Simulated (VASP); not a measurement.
# Pb (P6_3/mmc) in VASP: single point with PBE

Aim: the single point of Pb with PBE.

Everything below comes from runs of VASP 6.6.1. Logs are shortened: lines on timing, memory, paths and dates and some standing lists are left out, and cuts for length are marked.

### 1 The cell of the first run

The structure is hexagonal, space group P6_3/mmc (No. 194). Conventional cell: a = 3.554 Å, b = 3.554 Å, c = 5.828 Å, α = 90.00°, β = 90.00°, γ = 120.00°. Pb (site symmetry -6m2) has 12 Pb at 3.55 to 3.56 Å within 4.7 Å.

This isn't the form of Pb at room conditions, which is fcc.

### 2 Single point, PBE

INCAR reads:

```
ALGO     = Normal         # electronic algorithm
EDIFF    = 1E-6           # SCF threshold, eV
ENCUT    = 520            # plane-wave cutoff, eV
GGA      = PE             # functional
ISIF     = 2              # what is computed and relaxed
ISMEAR   = -1             # smearing method
LASPH    = T              # aspherical terms in the spheres
LCHARG   = T              # write CHGCAR
LELF     = T              # ELF
LREAL    = F              # projectors in reciprocal space
LVHAR    = T            
LWAVE    = F              # write WAVECAR
NBANDS   = 21             # bands
NELM     = 60             # most SCF steps
PREC     = Accurate       # precision mode
SIGMA    = 0.1            # smearing width, eV
```

KPOINTS reads:

```
k-points
0
Gamma
  17 17 9
```

POSCAR reads:

```
Pb
1.0
    3.5541969963      0.0000000000      0.0000000000
   -1.7770984982      3.0780248888      0.0000000000
    0.0000000000      0.0000000000      5.8279283018
Pb
2
Direct
    0.3333333333      0.6666666667      0.2500000000
    0.6666666667      0.3333333333      0.7500000000
```

Potentials or basis: VASP PAW PBE potentials, release 64 (Pb_d).

Started as:

```
cat potpaw_PBE.64/Pb_d/POTCAR > POTCAR
mpirun -np 1 vasp_std > vasp.out
```

OUTCAR:

```text
EDIFF = 1E-6
   ENCUT = 520
   GGA = PE
   ISIF = 2
   ISMEAR = -1
   LASPH = T
   LREAL = F
   NELM = 60
   PREC = Accurate

 ion  position               nearest neighbor table
   1  0.333  0.667  0.250-   2 3.56   2 3.56   2 3.56   2 3.56   2 3.56   2 3.56
   2  0.667  0.333  0.750-   1 3.56   1 3.56   1 3.56   1 3.56   1 3.56   1 3.56

  LATTYP: Found a hexagonal cell.
 ALAT       =     3.5541969963
 C/A-ratio  =     1.6397313677

  Lattice vectors:

 A1 = (   3.5541969963,   0.0000000000,   0.0000000000)
 A2 = (  -1.7770984982,   3.0780248888,   0.0000000000)
 A3 = (   0.0000000000,   0.0000000000,   5.8279283018)

Analysis of symmetry for initial positions (statically):
=====================================================================
 Subroutine PRICEL returns:
 Original cell was already a primitive cell.

 Routine SETGRP: Setting up the symmetry group for a
 hexagonal supercell.

 Subroutine GETGRP returns: Found 24 space group operations
 (whereof 12 operations were pure point group operations)
 out of a pool of 24 trial point group operations.

The static configuration has the point symmetry D_3d.
 The point group associated with its full space group is D_6h.

Analysis of symmetry for dynamics (positions and initial velocities):
=====================================================================
 Subroutine PRICEL returns:
 Original cell was already a primitive cell.

 Routine SETGRP: Setting up the symmetry group for a
 hexagonal supercell.

 Subroutine GETGRP returns: Found 24 space group operations
 (whereof 12 operations were pure point group operations)
 out of a pool of 24 trial point group operations.

The dynamic configuration has the point symmetry D_3d.
 The point group associated with its full space group is D_6h.

 Subroutine INISYM returns: Found 24 space group operations
 (whereof 12 operations are pure point group operations),
 and found     1 'primitive' translations

----------------------------------------------------------------------------------------

                                     Primitive cell

  volume of cell :      63.7570

  direct lattice vectors                    reciprocal lattice vectors
     3.554196996  0.000000000  0.000000000     0.281357505  0.162441831  0.000000000
    -1.777098498  3.078024889  0.000000000     0.000000000  0.324883663  0.000000000
     0.000000000  0.000000000  5.827928302     0.000000000  0.000000000  0.171587560

  length of vectors
     3.554196996  3.554196996  5.827928302     0.324883663  0.324883663  0.171587560

  position of ions in fractional coordinates (direct lattice)
     0.333333333  0.666666667  0.250000000
     0.666666667  0.333333333  0.750000000

  ion indices of the primitive-cell ions
   primitive index   ion index
                 1           1
                 2           2

----------------------------------------------------------------------------------------

 KPOINTS: k-points

Automatic generation of k-mesh.
 Grid dimensions read from file:
 generate k-points for:   17   17    9

 Generating k-lattice:

  Cartesian coordinates                     Fractional coordinates (reciprocal lattice)
     0.016550441  0.009555402  0.000000000     0.058823529  0.000000000  0.000000000
     0.000000000  0.019110804  0.000000000     0.000000000  0.058823529  0.000000000
     0.000000000  0.000000000  0.019065284     0.000000000  0.000000000  0.111111111

  Length of vectors
     0.019110804  0.019110804  0.019065284

  Shift w.r.t. Gamma in fractional coordinates (k-lattice)
     0.000000000  0.000000000  0.000000000

 Subroutine IBZKPT returns following result:
 ===========================================

 Found    165 irreducible k-points:

 Following reciprocal coordinates:
            Coordinates               Weight
  0.000000  0.000000  0.000000      1.000000
  0.058824  0.000000  0.000000      6.000000
  0.117647  0.000000  0.000000      6.000000
  0.176471  0.000000  0.000000      6.000000
  0.235294  0.000000  0.000000      6.000000
  0.294118  0.000000  0.000000      6.000000
[... 16 lines left out ...]
  0.411765  0.117647  0.000000     12.000000
  0.176471  0.176471  0.000000      6.000000
 [... further k-points ...]
   k-points           NKPTS =    165   k-points in BZ     NKDIM =    165   number of bands    NBANDS=     21
   number of dos      NEDOS =    301   number of ions     NIONS =      2
   total plane-waves  NPLWV =  37632
   dimension x,y,z NGX =    28 NGY =   28 NGZ =   48
   dimension x,y,z NGXF=    56 NGYF=   56 NGZF=   96
   ions per type =               2
   NGX,Y,Z   is equivalent  to a cutoff of  13.10, 13.10, 13.69 a.u.
   NGXF,Y,Z  is equivalent  to a cutoff of  26.19, 26.19, 27.38 a.u.
 SYSTEM =  unknown system
   PREC   = accura    normal or accurate (medium, high low for compatibility)
   ISTART =      0    job   : 0-new  1-cont  2-samecut
   ICHARG =      2    charge: 1-file 2-atom 10-const
   ISPIN  =      1    spin polarized calculation?
   LNONCOLLINEAR =      F non collinear calculations
   LSORBIT =      F    spin-orbit coupling
   LASPH  =      T    aspherical Exc in radial PAW
   ENCUT  =  520.0 eV  38.22 Ry    6.18 a.u.   6.61  6.61 10.84*2*pi/ulx,y,z
   NELM   =     60;   NELMIN=  2; NELMDL= -5     # of ELM steps
   EDIFF  = 0.1E-05   stopping-criterion for ELM
   LREAL  =      F    real-space projection
   EDIFFG = 0.1E-04   stopping-criterion for IOM
   NSW    =      0    number of steps for IOM
   IBRION =     -1    ionic relax: 0-MD 1-quasi-New 2-CG
   NFREE  =      0    steps in history (QN), initial steepest desc. (CG)
   ISIF   =      2    stress and relaxation
   ISYM   =      2    0-nonsym 1-usesym 2-fastsym
   POTIM  = 0.5000    time-step for ionic-motion
   TEBEG  =    0.0;   TEEND  =   0.0 temperature during run
   PSTRESS=    0.0 pullay stress
   NELECT =      28.0000    total number of electrons
   NUPDOWN=      -1.0000    fix difference up-down
   EMIN   =  10.00;   EMAX   =-10.00  energy-range for DOS
   EFERMI =   0.00;   METHOD = LEGACY
   ISMEAR =    -1;   SIGMA  =   0.10  broadening in eV -4-tet -1-fermi 0-gaus
   EFERMI_NEDOS =   21; number of points for ismear=-14 and -15
   IALGO  =     38    algorithm
   IMIX   =      4    mixing-type and parameters
     AMIX     =   0.40;   BMIX     =  1.00
     AMIX_MAG =   1.60;   BMIX_MAG =  1.00
  volume/ion in A,a.u.               =      31.88       215.13
  Fermi-wavevector in a.u.,A,eV,Ry     =   1.244376  2.351529 21.068230  1.548471
  Thomas-Fermi vector in A             =   2.378645
   LORBIT       =      0    0 simple, 1 ext, 2 COOP (PROOUT), +10 PAW based schemes
   GGA     = PE    functional components
   LHFCALC =     F    Hartree Fock is set to
   AEXX    =    0.0000 exact exchange contribution
   IVDW    =     0    specifies the selected vdW correction
   LEPSILON=     F    determine dielectric tensor
   LRPA    =     F    only Hartree local field effects (RPA)
 non-spin polarized calculation
  energy-cutoff  :      520.00
  volume of cell :       63.76
 maximum number of plane-waves:      1761
 NGX is ok and might be reduce to    28

 number of electron      28.0000000 magnetization

 Free energy of the ion-electron system (eV)
  ---------------------------------------------------
  ext. energy  EPLUGINS =         0.00000000
  ---------------------------------------------------
  free energy    TOTEN  =        -7.11247515 eV

  energy without entropy =       -7.07187974  energy(sigma->0) =       -7.09217745

 E-fermi :   6.7052     XC(G=0):  -9.9491

 val. band max:        6.6938945135   @ k =   0.4706   0.0588   0.1111
 cond. band min:       6.7079336580   @ k =   0.2941   0.1176   0.2222
 fundamental gap:      0.0140391444
 Fermi energy:         6.7052145170

 k-point     1 :       0.0000    0.0000    0.0000
  band No.  band energies     occupation
      1     -10.3309      2.00000
      2     -10.3140      2.00000
      3     -10.2951      2.00000
      4     -10.2951      2.00000
      5     -10.2780      2.00000
      6     -10.2780      2.00000
[... 13 lines left out ...]
     20      15.7100      0.00000
     21      18.1023      0.00000

 k-point     2 :       0.0588    0.0000    0.0000
  band No.  band energies     occupation
      1     -10.3290      2.00000
      2     -10.3159      2.00000
      3     -10.2898      2.00000
      4     -10.2879      2.00000
      5     -10.2764      2.00000
      6     -10.2710      2.00000
[... 13 lines left out ...]
     20      15.9224      0.00000
     21      17.7316      0.00000

 k-point     3 :       0.1176    0.0000    0.0000
  band No.  band energies     occupation
      1     -10.3364      2.00000
      2     -10.3093      2.00000
      3     -10.2821      2.00000
      4     -10.2673      2.00000
      5     -10.2641      2.00000
      6     -10.2510      2.00000
[... 13 lines left out ...]
     20      16.6800      0.00000
     21      17.0072      0.00000

 k-point     4 :       0.1765    0.0000    0.0000
  band No.  band energies     occupation
      1     -10.3542      2.00000
      2     -10.2956      2.00000
      3     -10.2790      2.00000
      4     -10.2594      2.00000
      5     -10.2511      2.00000
      6     -10.2360      2.00000
[... 13 lines left out ...]
     20      16.3461      0.00000
     21      17.1717      0.00000

 k-point     5 :       0.2353    0.0000    0.0000
  band No.  band energies     occupation
      1     -10.3750      2.00000
      2     -10.2962      2.00000
      3     -10.2796      2.00000
      4     -10.2633      2.00000
      5     -10.2611      2.00000
      6     -10.1982      2.00000
[... 13 lines left out ...]
     20      15.8793      0.00000
     21      17.0151      0.00000
[... 382 lines left out ...]
     20      14.6996      0.00000
     21      18.1047      0.00000

 k-point    22 :       0.3529    0.1176    0.0000
  band No.  band energies     occupation
      1     -10.3957      2.00000
      2     -10.3487      2.00000
      3     -10.2942      2.00000
      4     -10.2860      2.00000
      5     -10.2069      2.00000
      6     -10.2002      2.00000
[... 13 lines left out ...]
     20      14.5121      0.00000
     21      18.2070      0.00000

 k-point    23 :       0.4118    0.1176    0.0000
  band No.  band energies     occupation
      1     -10.4021      2.00000
      2     -10.3578      2.00000
      3     -10.2953      2.00000
      4     -10.2873      2.00000
      5     -10.2074      2.00000
      6     -10.1946      2.00000
[... 13 lines left out ...]
     20      14.4178      0.00000
     21      18.1535      0.00000

 k-point    24 :       0.1765    0.1765    0.0000
  band No.  band energies     occupation
      1     -10.3318      2.00000
      2     -10.3252      2.00000
      3     -10.3081      2.00000
      4     -10.2763      2.00000
      5     -10.2329      2.00000
      6     -10.2151      2.00000
[... 13 lines left out ...]
     20      16.2121      0.00000
     21      16.9041      0.00000

 [... further k-points ...]

------------------------ aborting loop because EDIFF is reached ----------------------------------------

  FORCE on cell =-STRESS in cart. coord.  units (eV):
  Direction    XX          YY          ZZ          XY          YZ          ZX
  --------------------------------------------------------------------------------------
  -------------------------------------------------------------------------------------
  Total       -0.0692287     -0.0692287      0.1092072      0.0000000      0.0000000      0.0000000
  in kB       -1.7396793     -1.7396793      2.7443154      0.0000000      0.0000000      0.0000000
  external PRESSURE =      -0.2450144 kB  Pullay stress =       0.0000000 kB

 VOLUME and BASIS-vectors are now :
 -----------------------------------------------------------------------------
  energy-cutoff  :      520.00
  volume of cell :       63.76
      direct lattice vectors                 reciprocal lattice vectors
     3.554196996  0.000000000  0.000000000     0.281357505  0.162441831  0.000000000
    -1.777098498  3.078024889  0.000000000     0.000000000  0.324883663  0.000000000
     0.000000000  0.000000000  5.827928302     0.000000000  0.000000000  0.171587560

 POSITION                                       TOTAL-FORCE (eV/Angst)
 -----------------------------------------------------------------------------------
     -0.00000      2.05202      1.45698         0.000000     -0.000000      0.000000
      1.77710      1.02601      4.37095        -0.000000      0.000000      0.000000
 -----------------------------------------------------------------------------------
    total drift:                               -0.000000      0.000000      0.000000

  FREE ENERGIE OF THE ION-ELECTRON SYSTEM (eV)
  ---------------------------------------------------
  free  energy   TOTEN  =        -7.1124751545 eV

  energy  without entropy=       -7.0718797369  energy(sigma->0) =       -7.09217745
```

Run time: 94 s. Hardware: 1 thread of Intel Xeon Platinum 8488C (Sapphire Rapids), shared host; peak memory 0.3 GiB.

What came out:

```
Free energy            : -7.1125 eV
Pressure               : 0.0 GPa
Band gap on the k mesh : zero (bands 14 and 15 overlap by 7.10 eV)
```

Stress tensor (GPa, compression positive):
```
-0.17  0.00  0.00
 0.00 -0.17  0.00
 0.00  0.00  0.27
```

Caveat: spin-orbit coupling is left out, which moves the levels of the heavy elements.
